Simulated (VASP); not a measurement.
# CdTeS4 (P-6m2) in VASP: further runs

The runs below take CdTeS4 through single point, relaxation of cell and atoms, with PBE.

Everything below comes from runs of VASP 6.6.1. Logs are shortened: lines on timing, memory, paths and dates and some standing lists are left out, and cuts for length are marked.

## Step 1: The cell of the first run

It takes space group P-6m2 (No. 187, hexagonal). Conventional cell: a = 6.969 Å, b = 6.969 Å, c = 3.399 Å, α = 90.00°, β = 90.00°, γ = 120.00°. Within 4.5 Å of Cd (site symmetry -6m2) lie 2 Cd at 3.40 Å and 15 S at 3.88 to 4.02 Å and 3 Te at 4.02 Å. Te (site symmetry -6m2) has 6 S at 2.69 Å and 2 Te at 3.40 Å within 3.6 Å. Within 3.4 Å of S (site symmetry -6m2) lie 8 S at 2.58 to 3.40 Å. S (site symmetry mm2) has 6 S at 2.58 to 3.40 Å and 2 Te at 2.69 Å within 3.4 Å.

The cell was generated, and may not be a known phase.

## Step 2: Single point, PBE

INCAR reads:

```
PREC = Accurate
ENCUT = 520
EDIFF = 1E-7
ISMEAR = 0
SIGMA = 0.1
LREAL = False
LASPH = True
NELM = 80
ALGO = Normal
ISIF = 2
LWAVE = False
LCHARG = False
GGA = PE
NBANDS = 30
```

KPOINTS reads:

```
regular mesh
0
Gamma
  6 6 12
```

POSCAR reads:

```
CdTeS4
1.0
    6.9692254989      0.0000000000      0.0000000000
   -3.4846127495      6.0355263267      0.0000000000
    0.0000000000      0.0000000000      3.3991830198
Cd Te S
1 1 4
Direct
    0.0000000000      0.0000000000      0.0000000000
    0.3333333333      0.6666666667      0.0000000000
    0.6666666667      0.3333333333      0.0000000000
    0.9872784130      0.4936392065      0.5000000000
    0.5063607935      0.4936392065      0.5000000000
    0.5063607935      0.0127215870      0.5000000000
```

Potentials or basis: VASP PAW PBE potentials, release 64 (Cd, Te, S).

Run with:

```sh
cat potpaw_PBE.64/Cd/POTCAR potpaw_PBE.64/Te/POTCAR potpaw_PBE.64/S/POTCAR > POTCAR
mpirun -np 1 vasp_std > vasp.out
```

OUTCAR:

```text
PREC = Accurate
   ENCUT = 520
   EDIFF = 1E-7
   ISMEAR = 0
   LREAL = False
   LASPH = True
   NELM = 80
   ISIF = 2
   GGA = PE

 ion  position               nearest neighbor table
   1  0.000  0.000  0.000-
   2  0.333  0.667  0.000-   6 2.69   6 2.69   4 2.69   4 2.69   5 2.69   5 2.69
   3  0.667  0.333  0.000-   6 2.58   6 2.58   4 2.58   4 2.58   5 2.58   5 2.58
   4  0.987  0.494  0.500-   3 2.58   3 2.58   2 2.69   2 2.69
   5  0.506  0.494  0.500-   3 2.58   3 2.58   2 2.69   2 2.69
   6  0.506  0.013  0.500-   3 2.58   3 2.58   2 2.69   2 2.69

  LATTYP: Found a hexagonal cell.
 ALAT       =     6.9692254989
 C/A-ratio  =     0.4877418618

  Lattice vectors:

 A1 = (   6.9692254989,   0.0000000000,   0.0000000000)
 A2 = (  -3.4846127495,   6.0355263267,   0.0000000000)
 A3 = (   0.0000000000,   0.0000000000,   3.3991830198)

Analysis of symmetry for initial positions (statically):
=====================================================================
 Subroutine PRICEL returns:
 Original cell was already a primitive cell.

 Routine SETGRP: Setting up the symmetry group for a
 hexagonal supercell.

 Subroutine GETGRP returns: Found 12 space group operations
 (whereof 12 operations were pure point group operations)
 out of a pool of 24 trial point group operations.

The static configuration has the point symmetry D_3h.

Analysis of symmetry for dynamics (positions and initial velocities):
=====================================================================
 Subroutine PRICEL returns:
 Original cell was already a primitive cell.

 Routine SETGRP: Setting up the symmetry group for a
 hexagonal supercell.

 Subroutine GETGRP returns: Found 12 space group operations
 (whereof 12 operations were pure point group operations)
 out of a pool of 24 trial point group operations.

The dynamic configuration has the point symmetry D_3h.

 Subroutine INISYM returns: Found 12 space group operations
 (whereof 12 operations are pure point group operations),
 and found     1 'primitive' translations

----------------------------------------------------------------------------------------

                                     Primitive cell

  volume of cell :     142.9796

  direct lattice vectors                    reciprocal lattice vectors
     6.969225499  0.000000000  0.000000000     0.143487967  0.082842817  0.000000000
    -3.484612750  6.035526327  0.000000000     0.000000000  0.165685633  0.000000000
     0.000000000  0.000000000  3.399183020     0.000000000  0.000000000  0.294188337

  length of vectors
     6.969225499  6.969225499  3.399183020     0.165685633  0.165685633  0.294188337

  position of ions in fractional coordinates (direct lattice)
     0.000000000  0.000000000  0.000000000
     0.333333333  0.666666667  0.000000000
     0.666666667  0.333333333  0.000000000
     0.987278413  0.493639206  0.500000000
     0.506360794  0.493639206  0.500000000
     0.506360794  0.012721587  0.500000000

  ion indices of the primitive-cell ions
   primitive index   ion index
                 1           1
                 2           2
                 3           3
                 4           4
                 5           5
                 6           6

----------------------------------------------------------------------------------------

 KPOINTS: regular mesh

Automatic generation of k-mesh.
 Grid dimensions read from file:
 generate k-points for:    6    6   12

 Generating k-lattice:

  Cartesian coordinates                     Fractional coordinates (reciprocal lattice)
     0.023914661  0.013807136  0.000000000     0.166666667 -0.000000000  0.000000000
     0.000000000  0.027614272  0.000000000     0.000000000  0.166666667  0.000000000
     0.000000000  0.000000000  0.024515695     0.000000000  0.000000000  0.083333333

  Length of vectors
     0.027614272  0.027614272  0.024515695

  Shift w.r.t. Gamma in fractional coordinates (k-lattice)
     0.000000000  0.000000000  0.000000000

 Subroutine IBZKPT returns following result:
 ===========================================

 Found     49 irreducible k-points:

 Following reciprocal coordinates:
            Coordinates               Weight
  0.000000  0.000000  0.000000      1.000000
  0.166667 -0.000000  0.000000      6.000000
  0.333333  0.000000  0.000000      6.000000
  0.500000  0.000000  0.000000      3.000000
  0.166667  0.166667  0.000000      6.000000
  0.333333  0.166667  0.000000     12.000000
[... 16 lines left out ...]
  0.166667 -0.000000  0.250000     12.000000
  0.333333  0.000000  0.250000     12.000000
 [... further k-points ...]
   k-points           NKPTS =     49   k-points in BZ     NKDIM =     49   number of bands    NBANDS=     30
   number of dos      NEDOS =    301   number of ions     NIONS =      6
   total plane-waves  NPLWV =  81648
   dimension x,y,z NGX =    54 NGY =   54 NGZ =   28
   dimension x,y,z NGXF=   108 NGYF=  108 NGZF=   56
   ions per type =               1   1   4
   NGX,Y,Z   is equivalent  to a cutoff of  12.88, 12.88, 13.69 a.u.
   NGXF,Y,Z  is equivalent  to a cutoff of  25.76, 25.76, 27.39 a.u.
 SYSTEM =  unknown system
   PREC   = accura    normal or accurate (medium, high low for compatibility)
   ISTART =      0    job   : 0-new  1-cont  2-samecut
   ICHARG =      2    charge: 1-file 2-atom 10-const
   ISPIN  =      1    spin polarized calculation?
   LNONCOLLINEAR =      F non collinear calculations
   LSORBIT =      F    spin-orbit coupling
   LASPH  =      T    aspherical Exc in radial PAW
   ENCUT  =  520.0 eV  38.22 Ry    6.18 a.u.  12.96 12.96  6.32*2*pi/ulx,y,z
   NELM   =     80;   NELMIN=  2; NELMDL= -5     # of ELM steps
   EDIFF  = 0.1E-06   stopping-criterion for ELM
   LREAL  =      F    real-space projection
   EDIFFG = 0.1E-05   stopping-criterion for IOM
   NSW    =      0    number of steps for IOM
   IBRION =     -1    ionic relax: 0-MD 1-quasi-New 2-CG
   NFREE  =      0    steps in history (QN), initial steepest desc. (CG)
   ISIF   =      2    stress and relaxation
   ISYM   =      2    0-nonsym 1-usesym 2-fastsym
   POTIM  = 0.5000    time-step for ionic-motion
   TEBEG  =    0.0;   TEEND  =   0.0 temperature during run
   PSTRESS=    0.0 pullay stress
   NELECT =      42.0000    total number of electrons
   NUPDOWN=      -1.0000    fix difference up-down
   EMIN   =  10.00;   EMAX   =-10.00  energy-range for DOS
   EFERMI =   0.00;   METHOD = LEGACY
   ISMEAR =     0;   SIGMA  =   0.10  broadening in eV -4-tet -1-fermi 0-gaus
   EFERMI_NEDOS =   21; number of points for ismear=-14 and -15
   IALGO  =     38    algorithm
   IMIX   =      4    mixing-type and parameters
     AMIX     =   0.40;   BMIX     =  1.00
     AMIX_MAG =   1.60;   BMIX_MAG =  1.00
  volume/ion in A,a.u.               =      23.83       160.81
  Fermi-wavevector in a.u.,A,eV,Ry     =   1.088261  2.056516 16.113552  1.184313
  Thomas-Fermi vector in A             =   2.224439
   LORBIT       =      0    0 simple, 1 ext, 2 COOP (PROOUT), +10 PAW based schemes
   GGA     = PE    functional components
   LHFCALC =     F    Hartree Fock is set to
   AEXX    =    0.0000 exact exchange contribution
   IVDW    =     0    specifies the selected vdW correction
   LEPSILON=     F    determine dielectric tensor
   LRPA    =     F    only Hartree local field effects (RPA)
 non-spin polarized calculation
 Gauss-broadening in eV      SIGMA  =   0.10
  energy-cutoff  :      520.00
  volume of cell :      142.98
 maximum number of plane-waves:      3885
 NGX is ok and might be reduce to    54

 number of electron      42.0000004 magnetization

 Free energy of the ion-electron system (eV)
  ---------------------------------------------------
  ext. energy  EPLUGINS =         0.00000000
  ---------------------------------------------------
  free energy    TOTEN  =       -17.55511697 eV

  energy without entropy =      -17.53441119  energy(sigma->0) =      -17.54476408

 E-fermi :   4.1874     XC(G=0):  -9.4626

 val. band max:        4.1806538749   @ k =   0.3333   0.1667   0.4167
 cond. band min:       4.2040617592   @ k =   0.3333   0.0000   0.1667
 fundamental gap:      0.0234078843
 Fermi energy:         4.1873668619

 k-point     1 :       0.0000    0.0000    0.0000
  band No.  band energies     occupation
      1     -11.6173      2.00000
      2      -9.3370      2.00000
      3      -8.7628      2.00000
      4      -8.7628      2.00000
      5      -4.2881      2.00000
      6      -3.6556      2.00000
[... 22 lines left out ...]
     29       9.0420      0.00000
     30      10.0462      0.00000

 k-point     2 :       0.1667   -0.0000    0.0000
  band No.  band energies     occupation
      1     -11.5539      2.00000
      2      -9.7961      2.00000
      3      -8.7649      2.00000
      4      -8.2259      2.00000
      5      -4.5719      2.00000
      6      -3.6574      2.00000
[... 22 lines left out ...]
     29       8.8365      0.00000
     30      10.2313      0.00000

 k-point     3 :       0.3333    0.0000    0.0000
  band No.  band energies     occupation
      1     -11.3811      2.00000
      2     -10.3318      2.00000
      3      -8.7690      2.00000
      4      -7.4879      2.00000
      5      -5.1741      2.00000
      6      -3.6584      2.00000
[... 22 lines left out ...]
     29       8.9969      0.00000
     30      10.2876      0.00000

 k-point     4 :       0.5000    0.0000    0.0000
  band No.  band energies     occupation
      1     -11.2357      2.00000
      2     -10.6029      2.00000
      3      -8.7711      2.00000
      4      -7.0646      2.00000
      5      -5.5660      2.00000
      6      -3.6585      2.00000
[... 616 lines left out ...]
     29       9.8345      0.00000
     30      11.2768      0.00000

 k-point    23 :       0.1667   -0.0000    0.2500
  band No.  band energies     occupation
      1     -10.8726      2.00000
      2      -9.2030      2.00000
      3      -8.3357      2.00000
      4      -7.9003      2.00000
      5      -5.9345      2.00000
      6      -3.4219      2.00000
[... 22 lines left out ...]
     29       9.8734      0.00000
     30      11.2005      0.00000

 k-point    24 :       0.3333    0.0000    0.2500
  band No.  band energies     occupation
      1     -10.7126      2.00000
      2      -9.6893      2.00000
      3      -8.3394      2.00000
      4      -7.3968      2.00000
      5      -5.9854      2.00000
      6      -3.4257      2.00000
[... 22 lines left out ...]
     29       9.7812      0.00000
     30      11.1355      0.00000

 [... further k-points ...]
[... 5 lines left out ...]
  --------------------------------------------------------------------------------------
  -------------------------------------------------------------------------------------
  Total       -0.0799154     -0.0799154     -0.1095594      0.0000000      0.0000000      0.0000000
  in kB       -0.8955026     -0.8955026     -1.2276827      0.0000000      0.0000000      0.0000000
  external PRESSURE =      -1.0062293 kB  Pullay stress =       0.0000000 kB

 VOLUME and BASIS-vectors are now :
 -----------------------------------------------------------------------------
  energy-cutoff  :      520.00
  volume of cell :      142.98
      direct lattice vectors                 reciprocal lattice vectors
     6.969225499  0.000000000  0.000000000     0.143487967  0.082842817  0.000000000
    -3.484612750  6.035526327  0.000000000     0.000000000  0.165685633  0.000000000
     0.000000000  0.000000000  3.399183020     0.000000000  0.000000000  0.294188337

 POSITION                                       TOTAL-FORCE (eV/Angst)
 -----------------------------------------------------------------------------------
      0.00000      0.00000      0.00000        -0.000000     -0.000000      0.000000
     -0.00000      4.02368      0.00000        -0.000000     -0.000000      0.000000
      3.48461      2.01184      0.00000        -0.000000     -0.000000      0.000000
      5.16042      2.97937      1.69959         0.009490      0.005479     -0.000000
      1.80880      2.97937      1.69959        -0.009490      0.005479     -0.000000
      3.48461      0.07678      1.69959         0.000000     -0.010958      0.000000
 -----------------------------------------------------------------------------------
    total drift:                                0.000000     -0.000000     -0.000000

  FREE ENERGIE OF THE ION-ELECTRON SYSTEM (eV)
  ---------------------------------------------------
  free  energy   TOTEN  =       -17.5551169688 eV

  energy  without entropy=      -17.5344111909  energy(sigma->0) =      -17.54476408
```

It took 2.1 min on 1 thread of Intel Xeon 6975P-C (Granite Rapids), shared host; peak memory 0.39 GiB.

Results:

```yaml
Free_energy: -17.5551 eV
Pressure: -0.1 GPa
Largest_force: 0.011 eV/Å
Band_gap_on_the_k_mesh: zero (bands 21 and 22 overlap by 1.69 eV)
```

Forces on the atoms (eV/Å):
```
Cd   0.000  0.000  0.000
Te   0.000  0.000  0.000
S    0.000  0.000  0.000
S    0.009  0.005  0.000
S   -0.009  0.005  0.000
S    0.000 -0.011  0.000
```

Levels at points of the mesh, in eV from the Fermi level:
| k point | band 19 | band 20 | band 21 | band 22 | band 23 | band 24 |
| --- | --- | --- | --- | --- | --- | --- |
| (0.00, 0.00, 0.00) | -1.18 | -1.07 | -1.01 | -1.01 | -0.59 | 3.24 |
| (0.50, 0.00, 0.00) | -1.21 | -0.68 | 0.02 | 0.76 | 1.57 | 1.97 |
| (0.00, 0.00, 0.50) | -1.31 | -1.14 | -1.14 | -0.52 | 0.81 | 1.76 |
| (0.50, 0.00, 0.50) | -1.72 | -0.83 | 0.02 | 0.85 | 1.27 | 1.90 |

Caveat: spin-orbit coupling is left out, which moves the levels of the heavy elements.

[end of part 1 of 3]

The gap in the log of VASP goes by the Fermi energy; the results here count the filled bands.